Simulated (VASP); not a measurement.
# TiN (Fm-3m) in VASP: single point with PBE

Aim: the single point of TiN with PBE.

Program: VASP 6.6.1. These are calculated values, not measurements. Logs are shortened: lines on timing, memory, paths and dates and some standing lists are left out, and cuts for length are marked.

**1. The cell of the first run**

It takes space group Fm-3m (No. 225, cubic). The conventional cell has a = 4.247 Å, b = 4.247 Å, c = 4.247 Å, α = 90.00°, β = 90.00°, γ = 90.00°. Ti (site symmetry m-3m) has 6 N at 2.12 Å within 2.8 Å. Within 2.8 Å of N (site symmetry m-3m) lie 6 Ti at 2.12 Å.

**2. Single point, PBE**

The input, INCAR:

```
ALGO = Normal
EDIFF = 1E-6
ENCUT = 600
GGA = PE
GGA_COMPAT = False
ISIF = 2
ISMEAR = 0
LASPH = True
LCHARG = False
LREAL = False
LWAVE = False
NBANDS = 16
NELM = 120
PREC = Accurate
SIGMA = 0.1
```

The input, KPOINTS:

```
k-points
0
Gamma
  18 18 18
```

The input, POSCAR:

```
TiN
1.0
    0.0000000000      2.1233522648      2.1233522648
    2.1233522648      0.0000000000      2.1233522648
    2.1233522648      2.1233522648      0.0000000000
Ti N
1 1
Direct
    0.0000000000      0.0000000000      0.0000000000
    0.5000000000      0.5000000000      0.5000000000
```

Potentials or basis: VASP PAW PBE potentials, release 64 (Ti_sv, N).

The run is started by

```sh
> cat potpaw_PBE.64/Ti_sv/POTCAR potpaw_PBE.64/N/POTCAR > POTCAR
> mpirun -np 1 vasp_std > vasp.out
```

OUTCAR:

```text
EDIFF = 1E-6
   ENCUT = 600
   GGA = PE
   ISIF = 2
   ISMEAR = 0
   LASPH = True
   LREAL = False
   NELM = 120
   PREC = Accurate

 ion  position               nearest neighbor table
   1  0.000  0.000  0.000-   2 2.12   2 2.12   2 2.12   2 2.12   2 2.12   2 2.12
   2  0.500  0.500  0.500-   1 2.12   1 2.12   1 2.12   1 2.12   1 2.12   1 2.12

  LATTYP: Found a face centered cubic cell.
 ALAT       =     4.2467045296

  Lattice vectors:

 A1 = (   0.0000000000,   2.1233522648,   2.1233522648)
 A2 = (   2.1233522648,   0.0000000000,   2.1233522648)
 A3 = (   2.1233522648,   2.1233522648,   0.0000000000)

Analysis of symmetry for initial positions (statically):
=====================================================================
 Subroutine PRICEL returns:
 Original cell was already a primitive cell.

 Routine SETGRP: Setting up the symmetry group for a
 face centered cubic supercell.

 Subroutine GETGRP returns: Found 48 space group operations
 (whereof 48 operations were pure point group operations)
 out of a pool of 48 trial point group operations.

The static configuration has the point symmetry O_h .

Analysis of symmetry for dynamics (positions and initial velocities):
=====================================================================
 Subroutine PRICEL returns:
 Original cell was already a primitive cell.

 Routine SETGRP: Setting up the symmetry group for a
 face centered cubic supercell.

 Subroutine GETGRP returns: Found 48 space group operations
 (whereof 48 operations were pure point group operations)
 out of a pool of 48 trial point group operations.

The dynamic configuration has the point symmetry O_h .

 Subroutine INISYM returns: Found 48 space group operations
 (whereof 48 operations are pure point group operations),
 and found     1 'primitive' translations

----------------------------------------------------------------------------------------

                                     Primitive cell

  volume of cell :      19.1468

  direct lattice vectors                    reciprocal lattice vectors
     0.000000000  2.123352265  2.123352265    -0.235476707  0.235476707  0.235476707
     2.123352265  0.000000000  2.123352265     0.235476707 -0.235476707  0.235476707
     2.123352265  2.123352265  0.000000000     0.235476707  0.235476707 -0.235476707

  length of vectors
     3.002873571  3.002873571  3.002873571     0.407857621  0.407857621  0.407857621

  position of ions in fractional coordinates (direct lattice)
     0.000000000  0.000000000  0.000000000
     0.500000000  0.500000000  0.500000000

  ion indices of the primitive-cell ions
   primitive index   ion index
                 1           1
                 2           2

----------------------------------------------------------------------------------------

 KPOINTS: k-points

Automatic generation of k-mesh.
 Grid dimensions read from file:
 generate k-points for:   18   18   18

 Generating k-lattice:

  Cartesian coordinates                     Fractional coordinates (reciprocal lattice)
    -0.013082039  0.013082039  0.013082039     0.055555556  0.000000000  0.000000000
     0.013082039 -0.013082039  0.013082039     0.000000000  0.055555556  0.000000000
     0.013082039  0.013082039 -0.013082039     0.000000000  0.000000000  0.055555556

  Length of vectors
     0.022658757  0.022658757  0.022658757

  Shift w.r.t. Gamma in fractional coordinates (k-lattice)
     0.000000000  0.000000000  0.000000000

 Subroutine IBZKPT returns following result:
 ===========================================

 Found    195 irreducible k-points:

 Following reciprocal coordinates:
            Coordinates               Weight
  0.000000  0.000000  0.000000      1.000000
  0.055556  0.000000  0.000000      8.000000
  0.111111  0.000000  0.000000      8.000000
  0.166667  0.000000  0.000000      8.000000
  0.222222  0.000000  0.000000      8.000000
  0.277778  0.000000  0.000000      8.000000
[... 16 lines left out ...]
 -0.277778  0.055556  0.000000     24.000000
 -0.222222  0.055556  0.000000     24.000000
 [... further k-points ...]
   k-points           NKPTS =    195   k-points in BZ     NKDIM =    195   number of bands    NBANDS=     16
   number of dos      NEDOS =    301   number of ions     NIONS =      2
   total plane-waves  NPLWV =  13824
   dimension x,y,z NGX =    24 NGY =   24 NGZ =   24
   dimension x,y,z NGXF=    48 NGYF=   48 NGZF=   48
   ions per type =               1   1
   NGX,Y,Z   is equivalent  to a cutoff of  13.29, 13.29, 13.29 a.u.
   NGXF,Y,Z  is equivalent  to a cutoff of  26.57, 26.57, 26.57 a.u.
 SYSTEM =  unknown system
   PREC   = accura    normal or accurate (medium, high low for compatibility)
   ISTART =      0    job   : 0-new  1-cont  2-samecut
   ICHARG =      2    charge: 1-file 2-atom 10-const
   ISPIN  =      1    spin polarized calculation?
   LNONCOLLINEAR =      F non collinear calculations
   LSORBIT =      F    spin-orbit coupling
   LASPH  =      T    aspherical Exc in radial PAW
   ENCUT  =  600.0 eV  44.10 Ry    6.64 a.u.   6.00  6.00  6.00*2*pi/ulx,y,z
   NELM   =    120;   NELMIN=  2; NELMDL= -5     # of ELM steps
   EDIFF  = 0.1E-05   stopping-criterion for ELM
   LREAL  =      F    real-space projection
   EDIFFG = 0.1E-04   stopping-criterion for IOM
   NSW    =      0    number of steps for IOM
   IBRION =     -1    ionic relax: 0-MD 1-quasi-New 2-CG
   NFREE  =      0    steps in history (QN), initial steepest desc. (CG)
   ISIF   =      2    stress and relaxation
   ISYM   =      2    0-nonsym 1-usesym 2-fastsym
   POTIM  = 0.5000    time-step for ionic-motion
   TEBEG  =    0.0;   TEEND  =   0.0 temperature during run
   PSTRESS=    0.0 pullay stress
   NELECT =      17.0000    total number of electrons
   NUPDOWN=      -1.0000    fix difference up-down
   EMIN   =  10.00;   EMAX   =-10.00  energy-range for DOS
   EFERMI =   0.00;   METHOD = LEGACY
   ISMEAR =     0;   SIGMA  =   0.10  broadening in eV -4-tet -1-fermi 0-gaus
   EFERMI_NEDOS =   21; number of points for ismear=-14 and -15
   IALGO  =     38    algorithm
   IMIX   =      4    mixing-type and parameters
     AMIX     =   0.40;   BMIX     =  1.00
     AMIX_MAG =   1.60;   BMIX_MAG =  1.00
  volume/ion in A,a.u.               =       9.57        64.60
  Fermi-wavevector in a.u.,A,eV,Ry     =   1.573472  2.973431 33.685507  2.475815
  Thomas-Fermi vector in A             =   2.674752
   LORBIT       =      0    0 simple, 1 ext, 2 COOP (PROOUT), +10 PAW based schemes
   GGA     = PE    functional components
   LHFCALC =     F    Hartree Fock is set to
   AEXX    =    0.0000 exact exchange contribution
   IVDW    =     0    specifies the selected vdW correction
   LEPSILON=     F    determine dielectric tensor
   LRPA    =     F    only Hartree local field effects (RPA)
 non-spin polarized calculation
 Gauss-broadening in eV      SIGMA  =   0.10
  energy-cutoff  :      600.00
  volume of cell :       19.15
 maximum number of plane-waves:       650
   NGX = 11   NGY = 11   NGZ = 11

 number of electron      17.0000002 magnetization

 Free energy of the ion-electron system (eV)
  ---------------------------------------------------
  ext. energy  EPLUGINS =         0.00000000
  ---------------------------------------------------
  free energy    TOTEN  =       -19.63989884 eV

  energy without entropy =      -19.63562235  energy(sigma->0) =      -19.63776060

 E-fermi :  11.4023     XC(G=0): -13.0005

 val. band max:       11.3716081433   @ k =  -0.1667   0.1111   0.0000
 cond. band min:      11.4069219501   @ k =   0.1111   0.0556   0.0000
 fundamental gap:      0.0353138068
 Fermi energy:        11.4023448465

 k-point     1 :       0.0000    0.0000    0.0000
  band No.  band energies     occupation
      1     -46.4746      2.00000
      2     -22.4572      2.00000
      3     -22.4572      2.00000
      4     -22.4572      2.00000
      5      -5.6798      2.00000
      6       9.3613      2.00000
[... 8 lines left out ...]
     15      24.5642      0.00000
     16      31.0957      0.00000

 k-point     2 :       0.0556    0.0000    0.0000
  band No.  band energies     occupation
      1     -46.4718      2.00000
      2     -22.4774      2.00000
      3     -22.4589      2.00000
      4     -22.4589      2.00000
      5      -5.6198      2.00000
      6       8.9982      2.00000
[... 8 lines left out ...]
     15      24.6109      0.00000
     16      31.0119      0.00000

 k-point     3 :       0.1111    0.0000    0.0000
  band No.  band energies     occupation
      1     -46.4636      2.00000
      2     -22.5349      2.00000
      3     -22.4638      2.00000
      4     -22.4638      2.00000
      5      -5.4446      2.00000
      6       8.2177      2.00000
[... 8 lines left out ...]
     15      24.6791      0.00000
     16      30.7388      0.00000

 k-point     4 :       0.1667    0.0000    0.0000
  band No.  band energies     occupation
      1     -46.4510      2.00000
      2     -22.6220      2.00000
      3     -22.4711      2.00000
      4     -22.4711      2.00000
      5      -5.1676      2.00000
      6       7.2921      2.00000
[... 8 lines left out ...]
     15      24.6160      0.00000
     16      30.1911      0.00000
[... 324 lines left out ...]
 k-point    22 :      -0.3333    0.0556    0.0000
  band No.  band energies     occupation
      1     -46.3973      2.00000
      2     -22.9643      2.00000
      3     -22.5222      2.00000
      4     -22.4958      2.00000
      5      -3.8478      2.00000
      6       4.3761      2.00000
[... 8 lines left out ...]
     15      24.3433      0.00000
     16      26.8314      0.00000

 k-point    23 :      -0.2778    0.0556    0.0000
  band No.  band energies     occupation
      1     -46.4119      2.00000
      2     -22.8707      2.00000
      3     -22.5147      2.00000
      4     -22.4854      2.00000
      5      -4.2443      2.00000
      6       5.1083      2.00000
[... 8 lines left out ...]
     15      24.1835      0.00000
     16      27.5969      0.00000

 k-point    24 :      -0.2222    0.0556    0.0000
  band No.  band energies     occupation
      1     -46.4281      2.00000
      2     -22.7652      2.00000
      3     -22.5047      2.00000
      4     -22.4754      2.00000
      5      -4.6481      2.00000
      6       5.9460      2.00000
[... 8 lines left out ...]
     15      24.3129      0.00000
     16      28.4201      0.00000

 [... further k-points ...]
[... 5 lines left out ...]
  --------------------------------------------------------------------------------------
  -------------------------------------------------------------------------------------
  Total        0.0433816      0.0433816      0.0433816      0.0000000     -0.0000000      0.0000000
  in kB        3.6301131      3.6301131      3.6301131      0.0000000     -0.0000000      0.0000000
  external PRESSURE =       3.6301131 kB  Pullay stress =       0.0000000 kB

 VOLUME and BASIS-vectors are now :
 -----------------------------------------------------------------------------
  energy-cutoff  :      600.00
  volume of cell :       19.15
      direct lattice vectors                 reciprocal lattice vectors
     0.000000000  2.123352265  2.123352265    -0.235476707  0.235476707  0.235476707
     2.123352265  0.000000000  2.123352265     0.235476707 -0.235476707  0.235476707
     2.123352265  2.123352265  0.000000000     0.235476707  0.235476707 -0.235476707

 POSITION                                       TOTAL-FORCE (eV/Angst)
 -----------------------------------------------------------------------------------
      0.00000      0.00000      0.00000         0.000000      0.000000      0.000000
      2.12335      2.12335      2.12335        -0.000000      0.000000      0.000000
 -----------------------------------------------------------------------------------
    total drift:                                0.000000     -0.000000     -0.000000

  FREE ENERGIE OF THE ION-ELECTRON SYSTEM (eV)
  ---------------------------------------------------
  free  energy   TOTEN  =       -19.6398988436 eV

  energy  without entropy=      -19.6356223509  energy(sigma->0) =      -19.63776060
```

Run time: 41 s. Hardware: 1 thread of Intel Xeon 8481C, shared host; peak memory 0.19 GiB.

What came out:

* Free energy: -19.6399 eV
* Pressure: 0.4 GPa
* Band gap on the k mesh: zero (an odd number of electrons rules out a gap without spin polarisation)

Caveat: an odd number of electrons without spin polarisation forces a metal; a magnetic or distorted state may lie lower.

The gap in the log of VASP goes by the Fermi energy; the results here count the filled bands.